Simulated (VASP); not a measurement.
# Nd2BeCl (P4/mmm) in VASP: notebook, part 2 of 2

VASP 6.6.1. The steps go on from the part before.

## Step 3: Relaxation of cell and atoms, PBE

This run uses another cell than the first one, of 27.34 Å³/atom.

The input, INCAR:

```
SYSTEM = Nd2BeCl
ALGO     = Normal         ! electronic algorithm
EDIFF    = 1E-7           ! SCF threshold, eV
EDIFFG   = -0.08          ! ionic threshold
ENCUT    = 600            ! plane-wave cutoff, eV
GGA      = PE             ! functional
GGA_COMPAT= .False.      
IBRION   = 2              ! ionic algorithm
ISIF     = 3              ! what is computed and relaxed
ISMEAR   = 0              ! smearing method
LASPH    = .True.         ! aspherical terms in the spheres
LCHARG   = .False.        ! write CHGCAR
LMAXMIX  = 6              ! l up to which the mixer works
LREAL    = .False.        ! projectors in reciprocal space
LWAVE    = .False.        ! write WAVECAR
NELM     = 200            ! most SCF steps
NELMIN   = 4            
NSW      = 36             ! ionic steps
PREC     = Accurate       ! precision mode
SIGMA    = 0.2            ! smearing width, eV
```

The input, KPOINTS:

```
k-points
0
Gamma
  4 4 4
  0 0 0
```

The input, POSCAR:

```
Nd2BeCl
1.0
    4.6246412800      0.0000000000      0.0000000000
    0.0000000000      4.6246412800      0.0000000000
    0.0000000000      0.0000000000      5.1124431200
Nd Be Cl
2 1 1
Direct
    0.0000000000      0.5000000000      0.0000000000
    0.5000000000      0.0000000000      0.0000000000
    0.0000000000      0.0000000000      0.5000000000
    0.0000000000      0.0000000000      0.0000000000
```

Potentials or basis: VASP PAW PBE potentials, release 64 (Nd_3, Be, Cl), 4f in core.

Command:

```
$ cat potpaw_PBE.64/Nd_3/POTCAR potpaw_PBE.64/Be/POTCAR potpaw_PBE.64/Cl/POTCAR > POTCAR
$ mpirun -np 1 vasp_std > vasp.out
```

OUTCAR:

```text
SYSTEM = Nd2BeCl
   EDIFF = 1E-7
   EDIFFG = -0.08
   ENCUT = 600
   GGA = PE
   IBRION = 2
   ISIF = 3
   ISMEAR = 0
   LASPH = .True.
   LREAL = .False.
   NELM = 200
   NELMIN = 4
   NSW = 36
   PREC = Accurate

 ion  position               nearest neighbor table
   1  0.000  0.500  0.000-   4 2.31   4 2.31   2 3.27   2 3.27   2 3.27   2 3.27
   2  0.500  0.000  0.000-   4 2.31   4 2.31   1 3.27   1 3.27   1 3.27   1 3.27
   3  0.000  0.000  0.500-
   4  0.000  0.000  0.000-   1 2.31   2 2.31   1 2.31   2 2.31

  LATTYP: Found a simple tetragonal cell.
 ALAT       =     4.6246412800
 C/A-ratio  =     1.1054788492

  Lattice vectors:

 A1 = (   4.6246412800,   0.0000000000,   0.0000000000)
 A2 = (   0.0000000000,   4.6246412800,   0.0000000000)
 A3 = (   0.0000000000,   0.0000000000,   5.1124431200)

Analysis of symmetry for initial positions (statically):
=====================================================================
 Subroutine PRICEL returns:
 Original cell was already a primitive cell.

 Routine SETGRP: Setting up the symmetry group for a
 simple tetragonal supercell.

 Subroutine GETGRP returns: Found 16 space group operations
 (whereof 16 operations were pure point group operations)
 out of a pool of 16 trial point group operations.

The static configuration has the point symmetry D_4h.

Analysis of symmetry for dynamics (positions and initial velocities):
=====================================================================
 Subroutine PRICEL returns:
 Original cell was already a primitive cell.

 Routine SETGRP: Setting up the symmetry group for a
 simple tetragonal supercell.

 Subroutine GETGRP returns: Found 16 space group operations
 (whereof 16 operations were pure point group operations)
 out of a pool of 16 trial point group operations.

The dynamic configuration has the point symmetry D_4h.

 Subroutine INISYM returns: Found 16 space group operations
[... 115 lines left out ...]
  volume/ion in A,a.u.               =      27.34       184.47
  Fermi-wavevector in a.u.,A,eV,Ry     =   1.075476  2.032354 15.737146  1.156648
  Thomas-Fermi vector in A             =   2.211333
   LORBIT       =      0    0 simple, 1 ext, 2 COOP (PROOUT), +10 PAW based schemes
   GGA     = PE    functional components
   LHFCALC =     F    Hartree Fock is set to
   AEXX    =    0.0000 exact exchange contribution
   IVDW    =     0    specifies the selected vdW correction
   LEPSILON=     F    determine dielectric tensor
   LRPA    =     F    only Hartree local field effects (RPA)
 conjugate gradient relaxation of ions
 non-spin polarized calculation
 Gauss-broadening in eV      SIGMA  =   0.20
  energy-cutoff  :      600.00
  volume of cell :      109.34
 maximum number of plane-waves:      3684
 NGX is ok and might be reduce to    40
   NGX = 19   NGY = 19   NGZ = 21

--------------------------------------- Ionic step        1  -------------------------------------------

 number of electron      30.9999998 magnetization

 Free energy of the ion-electron system (eV)
  ---------------------------------------------------
  ext. energy  EPLUGINS =         0.00000000
  ---------------------------------------------------
  free energy    TOTEN  =        -9.37590972 eV

  energy without entropy =       -9.29719897  energy(sigma->0) =       -9.33655435

------------------------ aborting loop because EDIFF is reached ----------------------------------------

  FORCE on cell =-STRESS in cart. coord.  units (eV):
  Direction    XX          YY          ZZ          XY          YZ          ZX
  --------------------------------------------------------------------------------------
  -------------------------------------------------------------------------------------
  Total       28.9875676     28.9875676     -5.3175330      0.0000000      0.0000000      0.0000000
  in kB      424.7542815    424.7542815    -77.9177106      0.0000000      0.0000000      0.0000000
  external PRESSURE =     257.1969508 kB  Pullay stress =       0.0000000 kB
[... 95 lines left out ...]
  FREE ENERGIE OF THE ION-ELECTRON SYSTEM (eV)
  ---------------------------------------------------
  free  energy   TOTEN  =       -13.3386995525 eV

  energy  without entropy=      -13.2272345474  energy(sigma->0) =      -13.28296705

[... ionic steps 4 to 9 ...]

--------------------------------------- Ionic step       10  -------------------------------------------

 number of electron      31.0000003 magnetization

------------------------ aborting loop because EDIFF is reached ----------------------------------------
[... 71 lines left out ...]
--------------------------------------- Ionic step       12  -------------------------------------------

 number of electron      31.0000000 magnetization

 Free energy of the ion-electron system (eV)
  ---------------------------------------------------
  ext. energy  EPLUGINS =         0.00000000
  ---------------------------------------------------
  free energy    TOTEN  =       -14.14051589 eV

  energy without entropy =      -14.09307566  energy(sigma->0) =      -14.11679578

 E-fermi :   3.1567     XC(G=0):  -8.8638

 val. band max:        3.0948696022   @ k =   0.5000   0.5000   0.5000
 cond. band min:       3.2347809152   @ k =   0.5000   0.0000   0.0000
 fundamental gap:      0.1399113130
 Fermi energy:         3.1566742850

 k-point     1 :       0.0000    0.0000    0.0000
  band No.  band energies     occupation
      1     -35.3290      2.00000
      2     -35.2659      2.00000
      3     -16.8723      2.00000
      4     -16.8723      2.00000
      5     -16.3280      2.00000
      6     -16.3280      2.00000
[... 416 lines left out ...]
  FREE ENERGIE OF THE ION-ELECTRON SYSTEM (eV)
  ---------------------------------------------------
  free  energy   TOTEN  =       -14.1405158940 eV

  energy  without entropy=      -14.0930756585  energy(sigma->0) =      -14.11679578

 reached required accuracy - stopping structural energy minimisation
```

Wall time 23 min (1 thread of AMD EPYC 7R43 (Zen 3), shared host); peak memory 0.23 GiB.

What came out:

```yaml
Free_energy: -14.1405 eV
Relaxed_volume: 29.55 Å³/atom
Relaxed_cell: a = 5.370 Å, b = 5.370 Å, c = 4.098 Å, α = 90.00°, β = 90.00°, γ = 90.00°
Space_group_after_relaxing_to_0.1_Å: P4/mmm (No. 123)
Energy_gained_by_relaxing: 1191.2 meV/atom
Ionic_steps: 12
Pressure_after_relaxing: 0.4 GPa
Band_gap_on_the_k_mesh: zero (an odd number of electrons rules out a gap without spin polarisation)
```

The path:
| step | energy change (eV) | largest force (eV/Å) | pressure (GPa) | volume (Å³) |
| --- | --- | --- | --- | --- |
| 1 | 0.0000 | 0.0000 | 25.72 | 109.34 |
| 2 | -2.6517 | 0.0000 | -6.51 | 186.39 |
| 3 | -3.9628 | 0.0000 | -2.94 | 146.54 |
| 4 | -3.9638 | 0.0000 | -2.73 | 145.76 |
| 5 | -3.9630 | 0.0000 | -2.52 | 144.99 |
| 6 | -4.3765 | 0.0000 | -2.63 | 135.57 |
| 7 | -4.1462 | 0.0000 | 5.28 | 107.11 |
| 8 | -4.7089 | 0.0000 | -1.63 | 125.70 |
| 9 | -4.7538 | 0.0000 | -0.13 | 119.14 |
| 10 | -4.7613 | 0.0000 | -0.65 | 121.08 |
| 11 | -4.7612 | 0.0000 | -0.53 | 120.60 |
| 12 | -4.7646 | 0.0000 | 0.39 | 118.19 |

Final structure:
```cif
data_structure
_symmetry_space_group_name_H-M 'P 1'
_symmetry_Int_Tables_number 1
_cell_length_a 5.3701
_cell_length_b 5.3701
_cell_length_c 4.0985
_cell_angle_alpha 90.000
_cell_angle_beta 90.000
_cell_angle_gamma 90.000
_cell_volume 118.19
loop_
_atom_site_label
_atom_site_type_symbol
_atom_site_fract_x
_atom_site_fract_y
_atom_site_fract_z
_atom_site_occupancy
Nd1 Nd 0.00000 0.50000 0.00000 1
Nd2 Nd 0.50000 0.00000 0.00000 1
Be1 Be 0.00000 0.00000 0.50000 1
Cl1 Cl 0.00000 0.00000 0.00000 1
```

Caveat: a cell axis changed by over 15 % at a fixed basis, so the end point is rough; spin-orbit coupling is left out, which moves the levels of the heavy elements; the 4f electrons are frozen in the core, so they carry no moment and show no levels; the run has no spin polarisation.

## Step 4: Single point, PBE

This run uses another cell than the first one, of 23.47 Å³/atom.

The input, INCAR:

```
PREC = Accurate
ENCUT = 600
EDIFF = 1E-6
ISMEAR = 0
SIGMA = 0.1
LREAL = False
LASPH = True
NELM = 200
ALGO = Normal
ISIF = 2
LWAVE = False
LCHARG = False
GGA = PE
NBANDS = 24
GGA_COMPAT = False
LMAXMIX = 6
```

The input, KPOINTS:

```
regular mesh
0
Gamma
  10 10 6
```

The input, POSCAR:

```
Nd2BeCl
1.0
    3.4254627785      0.0000000000      0.0000000000
    0.0000000000      3.4254627785      0.0000000000
    0.0000000000      0.0000000000      8.0009220356
Nd Be Cl
2 1 1
Direct
    0.0000000000      0.0000000000      0.7197461085
    0.0000000000      0.0000000000      0.2802538915
    0.5000000000      0.5000000000      0.5000000000
    0.5000000000      0.5000000000      0.0000000000
```

Command:

```
$ cat potpaw_PBE.64/Nd_3/POTCAR potpaw_PBE.64/Be/POTCAR potpaw_PBE.64/Cl/POTCAR > POTCAR
$ mpirun -np 1 vasp_std > vasp.out
```

It took 5.7 min on 1 thread of AMD EPYC 7R43 (Zen 3), shared host; peak memory 0.32 GiB.

Results (log left out):

```yaml
Free_energy: -17.2766 eV
Pressure: 0.1 GPa
Largest_force: 0.019 eV/Å
Band_gap_on_the_k_mesh: zero (an odd number of electrons rules out a gap without spin polarisation)
```

Forces on the atoms (eV/Å):
```
Nd   0.000  0.000  0.019
Nd   0.000  0.000 -0.019
Be   0.000  0.000  0.000
Cl   0.000  0.000  0.000
```

Levels at points of the mesh, in eV from the Fermi level:
```tsv
k point	band 14	band 15	band 16	band 17	band 18	band 19
(0.00, 0.00, 0.00)	-1.43	-0.93	-0.89	-0.37	2.15	2.15
(0.50, 0.00, 0.00)	-1.59	-0.39	0.22	0.66	1.98	2.02
(0.50, 0.50, 0.00)	-1.25	-1.25	-0.91	0.07	1.17	1.17
(0.00, 0.00, 0.50)	-2.43	-0.75	-0.55	-0.20	1.38	1.95
(0.50, 0.00, 0.50)	-1.99	-0.01	0.39	0.48	1.70	2.19
(0.50, 0.50, 0.50)	-1.95	-1.64	-1.64	1.39	1.57	2.68
```

Caveat: spin-orbit coupling is left out, which moves the levels of the heavy elements; the 4f electrons are frozen in the core, so they carry no moment and show no levels; the run has no spin polarisation.

## Step 5: Single point, PBE

This run uses another cell than the first one, of 24.27 Å³/atom.

The input, INCAR:

```
SYSTEM = Nd2BeCl
ALGO = Normal
EDIFF = 1E-6
ENCUT = 600
GGA = PE
GGA_COMPAT = .FALSE.
ISIF = 2
ISMEAR = 0
LASPH = .TRUE.
LCHARG = .FALSE.
LMAXMIX = 6
LREAL = .FALSE.
LWAVE = .FALSE.
NBANDS = 24
NELM = 200
PREC = Accurate
SIGMA = 0.1
```

The input, KPOINTS:

```
k-points
0
G
  10 10 6
  0 0 0
```

The input, POSCAR:

```
Nd2BeCl
1.0
    4.0932043875      0.0000000000      0.0000000000
    0.0000000000      4.0932043875      0.0000000000
    0.0000000000      0.0000000000      5.7931695503
Nd Be Cl
2 1 1
Direct
    0.0000000000      0.0000000000      0.0000000000
    0.5000000000      0.5000000000      0.5000000000
    0.5000000000      0.5000000000      0.0000000000
    0.0000000000      0.0000000000      0.5000000000
```

Command:

```
$ cat potpaw_PBE.64/Nd_3/POTCAR potpaw_PBE.64/Be/POTCAR potpaw_PBE.64/Cl/POTCAR > POTCAR
$ mpirun -np 1 vasp_std > vasp.out
```

It took 5.9 min on 1 thread of AMD EPYC 7R43 (Zen 3), shared host; peak memory 0.34 GiB.

It converged, with:

- Free energy: -17.6284 eV
- Pressure: 0.2 GPa
- Band gap on the k mesh: zero (an odd number of electrons rules out a gap without spin polarisation)

Levels at points of the mesh, in eV from the Fermi level:
```
           k point  band 14  band 15  band 16  band 17  band 18  band 19
(0.00, 0.00, 0.00)    -1.57     0.71     0.71     0.95     1.18     1.22
(0.50, 0.00, 0.00)    -1.76    -0.69     0.10     1.23     2.09     2.29
(0.50, 0.50, 0.00)    -1.31    -1.31     1.12     1.12     2.39     2.55
(0.00, 0.00, 0.50)    -1.24    -1.23     0.21     1.09     1.09     1.21
(0.50, 0.00, 0.50)    -1.55    -1.38    -0.37     2.13     2.90     2.91
(0.50, 0.50, 0.50)    -0.88    -0.88    -0.23     1.33     1.33     2.48
```

Caveat: spin-orbit coupling is left out, which moves the levels of the heavy elements; the 4f electrons are frozen in the core, so they carry no moment and show no levels; the run has no spin polarisation.

## Step 6: Single point, PBE

This run uses another cell than the first one, of 24.27 Å³/atom.

The input, INCAR:

```
  PREC = Accurate
  ENCUT = 600
  EDIFF = 1E-6
  ISMEAR = 0
  SIGMA = 0.1
  LREAL = False
  LASPH = True
  NELM = 200
  ALGO = Normal
  ISIF = 2
  LWAVE = False
  LCHARG = False
  GGA = PE
  NBANDS = 24
  GGA_COMPAT = False
  LMAXMIX = 6
```

The input, KPOINTS:

```
regular mesh
0
Gamma
  10 10 6
```

POSCAR is that of step 5.

Potentials or basis: VASP PAW PBE potentials, release 64 (Nd_3, Be, Cl), 4f in core.

Command:

```
$ cat potpaw_PBE.64/Nd_3/POTCAR potpaw_PBE.64/Be/POTCAR potpaw_PBE.64/Cl/POTCAR > POTCAR
$ mpirun -np 1 vasp_std > vasp.out
```

Run time: 6 min. Hardware: 1 thread of AMD EPYC 7R43 (Zen 3), shared host; peak memory 0.34 GiB.

It converged, with:

```yaml
Free_energy: -17.6284 eV
Pressure: 0.2 GPa
Band_gap_on_the_k_mesh: zero (an odd number of electrons rules out a gap without spin polarisation)
```

Levels at points of the mesh, in eV from the Fermi level:
```tsv
k point	band 14	band 15	band 16	band 17	band 18	band 19
(0.00, 0.00, 0.00)	-1.57	0.71	0.71	0.95	1.18	1.22
(0.50, 0.00, 0.00)	-1.76	-0.69	0.10	1.23	2.09	2.29
(0.50, 0.50, 0.00)	-1.31	-1.31	1.12	1.12	2.39	2.55
(0.00, 0.00, 0.50)	-1.24	-1.23	0.21	1.09	1.09	1.21
(0.50, 0.00, 0.50)	-1.55	-1.38	-0.37	2.13	2.90	2.91
(0.50, 0.50, 0.50)	-0.88	-0.88	-0.23	1.33	1.33	2.48
```

Caveat: spin-orbit coupling is left out, which moves the levels of the heavy elements; the 4f electrons are frozen in the core, so they carry no moment and show no levels; the run has no spin polarisation. Spin polarisation is off, so any magnetic state and its effect on volume and gap are missing.

## Step 7: The runs side by side

| task | cell | k mesh | smearing | gap on the mesh (eV) | pressure (GPa) | relaxed volume (Å³/atom) | largest force (eV/Å) |
| --- | --- | --- | --- | --- | --- | --- | --- |
| relaxation of cell and atoms | relaxed from a = 4.260, b = 4.260, c = 5.646 Å, 4 atoms, atomic positions A | 5 × 5 × 4 | gaussian 0.2 eV | none | 0.1 | 23.42 | 0.01 |
| relaxation of cell and atoms | relaxed from a = 4.625, b = 4.625, c = 5.112 Å, 4 atoms, atomic positions B | 4 × 4 × 4 | gaussian 0.2 eV | none | 0.4 | 29.55 | - |
| single point | a = 3.425, b = 3.425, c = 8.001 Å, 4 atoms, atomic positions C | 10 × 10 × 6 | gaussian 0.1 eV | none | 0.1 | - | 0.02 |
| single point | a = 4.093, b = 4.093, c = 5.793 Å, 4 atoms, atomic positions D | 10 × 10 × 6 | gaussian 0.1 eV | none | 0.2 | - | - |

Alike in all rows: level PBE; potentials or basis VASP PAW PBE potentials, release 64 (Nd_3, Be, Cl), 4f in core; no spin polarisation; cutoff (eV) 600.

Caveats: spin-orbit coupling is left out, which moves the levels of the heavy elements; the 4f electrons are frozen in the core, so they carry no moment and show no levels; the run has no spin polarisation; a cell axis changed by over 15 % at a fixed basis, so the end point is rough (at least some runs).

Absolute energies hang on the potentials; compare differences alone.

The gap in the log of VASP goes by the Fermi energy; the results here count the filled bands.